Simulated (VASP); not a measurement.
TaF3:

```
CELL_PARAMETERS angstrom
3.90120 0.00000 0.00000
0.00000 3.90120 0.00000
0.00000 0.00000 3.90120
ATOMIC_POSITIONS crystal
Ta 0.00000 0.00000 0.00000
F 0.00000 0.00000 0.50000
F 0.00000 0.50000 0.00000
F 0.50000 0.00000 0.00000
```

- Program: VASP 6.6.1
- Task: relaxation of cell and atoms
- Functional: PBE
- Potentials or basis: VASP PAW PBE potentials, release 64 (Ta_sv_GW, F)
- Cutoff: 700 eV
- k mesh: 7 × 7 × 7
- Occupations: fermi-dirac, width 0.05 eV
- Spin: no spin polarisation
- Hubbard terms: Ta d U = 8.0 eV

At the start: pressure 35.9 GPa; volume 14.84 Å³/atom.

Problem. How do energy, volume and symmetry change on relaxing?

Solution. Over 18 steps the energy falls by 345.2 meV/atom and the volume is 18.66 Å³/atom (+25.7 %); space group Pm-3m (No. 221, to 0.1 Å) before and after.

Step by step:
```tsv
step	energy change (eV)	largest force (eV/Å)	pressure (GPa)	volume (Å³)
1	0.0000	0.0000	35.95	59.37
2	-0.5111	0.0000	-12.56	92.84
3	-1.3801	0.0000	-0.49	74.99
4	-1.3807	0.0000	-0.13	74.66
5	-1.3804	0.0000	0.34	74.33
6	-1.3804	0.0000	0.33	74.33
7	-1.3805	0.0000	0.32	74.35
8	-1.3805	0.0000	0.31	74.35
9	-1.3805	0.0000	0.31	74.35
10	-1.3805	0.0000	0.31	74.35
11	-1.3805	0.0000	0.31	74.35
12	-1.3805	0.0000	0.31	74.35
13	-1.3805	0.0000	0.31	74.35
14	-1.3805	0.0000	0.30	74.36
15	-1.3805	0.0000	0.28	74.38
16	-1.3806	0.0000	0.24	74.41
17	-1.3807	0.0000	0.14	74.48
18	-1.3807	0.0000	0.02	74.62
```

Final structure:
```cif
data_structure
_symmetry_space_group_name_H-M 'P 1'
_symmetry_Int_Tables_number 1
_cell_length_a 4.2101
_cell_length_b 4.2101
_cell_length_c 4.2101
_cell_angle_alpha 90.000
_cell_angle_beta 90.000
_cell_angle_gamma 90.000
_cell_volume 74.62
loop_
_atom_site_label
_atom_site_type_symbol
_atom_site_fract_x
_atom_site_fract_y
_atom_site_fract_z
_atom_site_occupancy
Ta1 Ta 0.00000 0.00000 0.00000 1
F1 F 0.00000 0.00000 0.50000 1
F2 F 0.00000 0.50000 0.00000 1
F3 F 0.50000 0.00000 0.00000 1
```

Caveat: the volume moved by over 15 % at a fixed basis, so the end points are rough; U without spin polarisation on a metal has little footing.

Cost: the PBE+U cell relaxation behind this (4 atoms in its input) needed 7.1 min of wall time on one MPI rank of AMD EPYC 7R13 (Zen 3). Launch command: `mpirun -np 1 vasp_std > vasp.out`. The host was shared with other jobs, which can slow a run.
